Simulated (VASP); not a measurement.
# Rh (P6/mmm) in VASP: single point with PBEsol

Aim: the single point of Rh with PBEsol.

All numbers are computed with VASP 6.6.1; they aren't measurements. Logs are shortened: lines on timing, memory, paths and dates and some standing lists are left out, and cuts for length are marked.

## (1) The cell of the first run

The structure is hexagonal, space group P6/mmm (No. 191). The conventional cell has a = 2.602 Å, b = 2.602 Å, c = 2.505 Å, α = 90.00°, β = 90.00°, γ = 120.00°. Rh (site symmetry 6/mmm) has 8 Rh at 2.51 to 2.60 Å within 3.3 Å.

This isn't the form of Rh at room conditions, which is fcc.

## (2) Single point, PBEsol

The input, INCAR:

```
SYSTEM = Rh
ALGO = Fast ; EDIFF = 1E-6
ENCUT = 520 ; GGA = PS
ISIF = 2 ; ISMEAR = 0
LASPH = .True. ; LCHARG = .False.
LREAL = .False. ; LWAVE = .False.
NBANDS = 14 ; NELM = 60
PREC = Accurate ; SIGMA = 0.1
```

The input, KPOINTS:

```
k-points
0
Gamma
  24 24 22
  0 0 0
```

The input, POSCAR:

```
Rh
1.0
    2.6021786784      0.0000000000      0.0000000000
   -1.3010893392      2.2535528407      0.0000000000
    0.0000000000      0.0000000000      2.5054233020
Rh
1
Direct
    0.0000000000      0.0000000000      0.0000000000
```

Potentials or basis: VASP PAW PBE potentials, release 64 (Rh_pv).

The run is started by

```sh
$ cat potpaw_PBE.64/Rh_pv/POTCAR > POTCAR
$ mpirun -np 1 vasp_std > vasp.out
```

OUTCAR:

```text
SYSTEM = Rh
   EDIFF = 1E-6
   ENCUT = 520
   GGA = PS
   ISIF = 2
   ISMEAR = 0
   LASPH = .True.
   LREAL = .False.
   NELM = 60
   PREC = Accurate

 ion  position               nearest neighbor table
   1  0.000  0.000  0.000-

  LATTYP: Found a hexagonal cell.
 ALAT       =     2.6021786784
 C/A-ratio  =     0.9628175508

  Lattice vectors:

 A1 = (   2.6021786784,   0.0000000000,   0.0000000000)
 A2 = (  -1.3010893392,   2.2535528407,   0.0000000000)
 A3 = (   0.0000000000,   0.0000000000,   2.5054233020)

Analysis of symmetry for initial positions (statically):
=====================================================================
 Subroutine PRICEL returns:
 Original cell was already a primitive cell.

 Routine SETGRP: Setting up the symmetry group for a
 hexagonal supercell.

 Subroutine GETGRP returns: Found 24 space group operations
 (whereof 24 operations were pure point group operations)
 out of a pool of 24 trial point group operations.

The static configuration has the point symmetry D_6h.

Analysis of symmetry for dynamics (positions and initial velocities):
=====================================================================
 Subroutine PRICEL returns:
 Original cell was already a primitive cell.

 Routine SETGRP: Setting up the symmetry group for a
 hexagonal supercell.

 Subroutine GETGRP returns: Found 24 space group operations
 (whereof 24 operations were pure point group operations)
 out of a pool of 24 trial point group operations.

The dynamic configuration has the point symmetry D_6h.

 Subroutine INISYM returns: Found 24 space group operations
 (whereof 24 operations are pure point group operations),
 and found     1 'primitive' translations

----------------------------------------------------------------------------------------

                                     Primitive cell

  volume of cell :      14.6922

  direct lattice vectors                    reciprocal lattice vectors
     2.602178678  0.000000000  0.000000000     0.384293365  0.221871878  0.000000000
    -1.301089339  2.253552841  0.000000000     0.000000000  0.443743755  0.000000000
     0.000000000  0.000000000  2.505423302     0.000000000  0.000000000  0.399134150

  length of vectors
     2.602178678  2.602178678  2.505423302     0.443743755  0.443743755  0.399134150

  position of ions in fractional coordinates (direct lattice)
     0.000000000  0.000000000  0.000000000

  ion indices of the primitive-cell ions
   primitive index   ion index
                 1           1

----------------------------------------------------------------------------------------

 KPOINTS: k-points

Automatic generation of k-mesh.
 Grid dimensions read from file:
 generate k-points for:   24   24   22

 Generating k-lattice:

  Cartesian coordinates                     Fractional coordinates (reciprocal lattice)
     0.016012224  0.009244662  0.000000000     0.041666667 -0.000000000  0.000000000
     0.000000000  0.018489323  0.000000000     0.000000000  0.041666667  0.000000000
     0.000000000  0.000000000  0.018142461     0.000000000  0.000000000  0.045454545

  Length of vectors
     0.018489323  0.018489323  0.018142461

  Shift w.r.t. Gamma in fractional coordinates (k-lattice)
     0.000000000  0.000000000  0.000000000

 Subroutine IBZKPT returns following result:
 ===========================================

 Found    732 irreducible k-points:

 Following reciprocal coordinates:
            Coordinates               Weight
  0.000000  0.000000  0.000000      1.000000
  0.041667  0.000000  0.000000      6.000000
  0.083333  0.000000  0.000000      6.000000
  0.125000  0.000000  0.000000      6.000000
  0.166667  0.000000  0.000000      6.000000
  0.208333 -0.000000  0.000000      6.000000
[... 16 lines left out ...]
  0.416667  0.041667  0.000000     12.000000
  0.458333  0.041667  0.000000     12.000000
 [... further k-points ...]
   k-points           NKPTS =    732   k-points in BZ     NKDIM =    732   number of bands    NBANDS=     14
   number of dos      NEDOS =    301   number of ions     NIONS =      1
   total plane-waves  NPLWV =   8000
   dimension x,y,z NGX =    20 NGY =   20 NGZ =   20
   dimension x,y,z NGXF=    40 NGYF=   40 NGZF=   40
   ions per type =               1
   NGX,Y,Z   is equivalent  to a cutoff of  12.78, 12.78, 13.27 a.u.
   NGXF,Y,Z  is equivalent  to a cutoff of  25.55, 25.55, 26.54 a.u.
 SYSTEM =  Rh
   PREC   = accura    normal or accurate (medium, high low for compatibility)
   ISTART =      0    job   : 0-new  1-cont  2-samecut
   ICHARG =      2    charge: 1-file 2-atom 10-const
   ISPIN  =      1    spin polarized calculation?
   LNONCOLLINEAR =      F non collinear calculations
   LSORBIT =      F    spin-orbit coupling
   LASPH  =      T    aspherical Exc in radial PAW
   ENCUT  =  520.0 eV  38.22 Ry    6.18 a.u.   4.84  4.84  4.66*2*pi/ulx,y,z
   NELM   =     60;   NELMIN=  2; NELMDL= -5     # of ELM steps
   EDIFF  = 0.1E-05   stopping-criterion for ELM
   LREAL  =      F    real-space projection
   EDIFFG = 0.1E-04   stopping-criterion for IOM
   NSW    =      0    number of steps for IOM
   IBRION =     -1    ionic relax: 0-MD 1-quasi-New 2-CG
   NFREE  =      0    steps in history (QN), initial steepest desc. (CG)
   ISIF   =      2    stress and relaxation
   ISYM   =      2    0-nonsym 1-usesym 2-fastsym
   POTIM  = 0.5000    time-step for ionic-motion
   TEBEG  =    0.0;   TEEND  =   0.0 temperature during run
   PSTRESS=    0.0 pullay stress
   NELECT =      15.0000    total number of electrons
   NUPDOWN=      -1.0000    fix difference up-down
   EMIN   =  10.00;   EMAX   =-10.00  energy-range for DOS
   EFERMI =   0.00;   METHOD = LEGACY
   ISMEAR =     0;   SIGMA  =   0.10  broadening in eV -4-tet -1-fermi 0-gaus
   EFERMI_NEDOS =   21; number of points for ismear=-14 and -15
   IALGO  =     68    algorithm
   IMIX   =      4    mixing-type and parameters
     AMIX     =   0.40;   BMIX     =  1.00
     AMIX_MAG =   1.60;   BMIX_MAG =  1.00
  volume/ion in A,a.u.               =      14.69        99.15
  Fermi-wavevector in a.u.,A,eV,Ry     =   1.648453  3.115125 36.972439  2.717398
  Thomas-Fermi vector in A             =   2.737740
   LORBIT       =      0    0 simple, 1 ext, 2 COOP (PROOUT), +10 PAW based schemes
   GGA     = PS    functional components
   LHFCALC =     F    Hartree Fock is set to
   AEXX    =    0.0000 exact exchange contribution
   IVDW    =     0    specifies the selected vdW correction
   LEPSILON=     F    determine dielectric tensor
   LRPA    =     F    only Hartree local field effects (RPA)
 non-spin polarized calculation
 RMM-DIIS sequential band-by-band and
 Gauss-broadening in eV      SIGMA  =   0.10
  energy-cutoff  :      520.00
  volume of cell :       14.69
 maximum number of plane-waves:       408
 NGX is ok and might be reduce to    20

 number of electron      14.9999995 magnetization

 Free energy of the ion-electron system (eV)
  ---------------------------------------------------
  ext. energy  EPLUGINS =         0.00000000
  ---------------------------------------------------
  free energy    TOTEN  =        -7.59210194 eV

  energy without entropy =       -7.58401417  energy(sigma->0) =       -7.58805805

 E-fermi :  10.5393     XC(G=0): -13.7070

 val. band max:       10.5366965840   @ k =   0.0000   0.0000   0.2273
 cond. band min:      10.5417376498   @ k =   0.1667   0.1667   0.1364
 fundamental gap:      0.0050410659
 Fermi energy:        10.5392928270

 k-point     1 :       0.0000    0.0000    0.0000
  band No.  band energies     occupation
      1     -35.5065      2.00000
      2     -35.5065      2.00000
      3     -35.4509      2.00000
      4       3.1149      2.00000
      5       5.0709      2.00000
      6       7.8117      2.00000
      7       7.8117      2.00000
      8      11.4925      0.00000
      9      11.4925      0.00000
     10      27.0180      0.00000
     11      27.1276      0.00000
     12      31.3535      0.00000
     13      33.8373      0.00000
     14      33.8374      0.00000

 k-point     2 :       0.0417    0.0000    0.0000
  band No.  band energies     occupation
      1     -35.5204      2.00000
      2     -35.5097      2.00000
      3     -35.4494      2.00000
      4       3.1834      2.00000
      5       5.0958      2.00000
      6       7.7658      2.00000
      7       7.8648      2.00000
      8      11.4407      0.00000
      9      11.4835      0.00000
     10      27.1138      0.00000
     11      27.2502      0.00000
     12      31.3510      0.00000
     13      33.2366      0.00000
     14      33.5930      0.00000

 k-point     3 :       0.0833    0.0000    0.0000
  band No.  band energies     occupation
      1     -35.5612      2.00000
      2     -35.5193      2.00000
      3     -35.4449      2.00000
      4       3.3839      2.00000
      5       5.1694      2.00000
      6       7.6389      2.00000
      7       8.0226      2.00000
      8      11.2921      0.00000
      9      11.4571      0.00000
     10      27.3606      0.00000
     11      27.6095      0.00000
     12      31.3387      0.00000
     13      32.0886      0.00000
     14      32.9672      0.00000
[... 324 lines left out ...]
 k-point    23 :       0.4167    0.0417    0.0000
  band No.  band energies     occupation
      1     -36.2626      2.00000
      2     -35.6963      2.00000
      3     -35.3649      2.00000
      4       4.7791      2.00000
      5       6.1768      2.00000
      6       9.1899      2.00000
      7      10.4496      1.79549
      8      10.9750      0.00000
      9      12.0482      0.00000
     10      19.3365      0.00000
     11      25.6654      0.00000
     12      30.2149      0.00000
     13      31.4737      0.00000
     14      34.2265      0.00000

 k-point    24 :       0.4583    0.0417    0.0000
  band No.  band energies     occupation
      1     -36.2879      2.00000
      2     -35.7027      2.00000
      3     -35.3619      2.00000
      4       4.7229      2.00000
      5       6.2371      2.00000
      6       9.1252      2.00000
      7      10.8220      0.00006
      8      10.9578      0.00000
      9      12.3409      0.00000
     10      18.7486      0.00000
     11      25.4095      0.00000
     12      30.0628      0.00000
     13      31.4970      0.00000
     14      34.4198      0.00000

 [... further k-points ...]

------------------------ aborting loop because EDIFF is reached ----------------------------------------

  FORCE on cell =-STRESS in cart. coord.  units (eV):
  Direction    XX          YY          ZZ          XY          YZ          ZX
  --------------------------------------------------------------------------------------
  -------------------------------------------------------------------------------------
  Total       -0.0124153     -0.0124153     -0.0155475     -0.0000000      0.0000000     -0.0000000
  in kB       -1.3538827     -1.3538827     -1.6954553     -0.0000000      0.0000000     -0.0000000
  external PRESSURE =      -1.4677402 kB  Pullay stress =       0.0000000 kB

 VOLUME and BASIS-vectors are now :
 -----------------------------------------------------------------------------
  energy-cutoff  :      520.00
  volume of cell :       14.69
      direct lattice vectors                 reciprocal lattice vectors
     2.602178678  0.000000000  0.000000000     0.384293365  0.221871878  0.000000000
    -1.301089339  2.253552841  0.000000000     0.000000000  0.443743755  0.000000000
     0.000000000  0.000000000  2.505423302     0.000000000  0.000000000  0.399134150

 POSITION                                       TOTAL-FORCE (eV/Angst)
 -----------------------------------------------------------------------------------
      0.00000      0.00000      0.00000        -0.000000      0.000000      0.000000
 -----------------------------------------------------------------------------------
    total drift:                               -0.000000     -0.000000     -0.000000

  FREE ENERGIE OF THE ION-ELECTRON SYSTEM (eV)
  ---------------------------------------------------
  free  energy   TOTEN  =        -7.5921019365 eV

  energy  without entropy=       -7.5840141689  energy(sigma->0) =       -7.58805805
```

Wall time 51 s (1 thread of AMD EPYC 9R45 (Zen 5), shared host); peak memory 0.2 GiB.

What came out:

```
Free energy            : -7.5921 eV
Pressure               : -0.1 GPa
Band gap on the k mesh : zero (an odd number of electrons rules out a gap without spin polarisation)
```

Levels at points of the mesh, in eV from the Fermi level:
```tsv
k point	band 4	band 5	band 6	band 7	band 8	band 9	band 10	band 11
(0.00, 0.00, 0.00)	-7.42	-5.47	-2.73	-2.73	0.95	0.95	16.48	16.59
(0.50, 0.00, 0.00)	-5.88	-4.30	-1.43	0.45	0.81	1.34	8.15	15.12
(0.00, 0.00, 0.50)	-5.02	-2.25	-2.25	-1.09	-1.09	-0.43	6.58	19.61
(0.50, 0.00, 0.50)	-5.86	-4.88	-2.00	1.52	2.29	6.76	6.80	15.51
```

Caveat: the PAW data sets were made with another functional, which shifts forces and pressure a little.
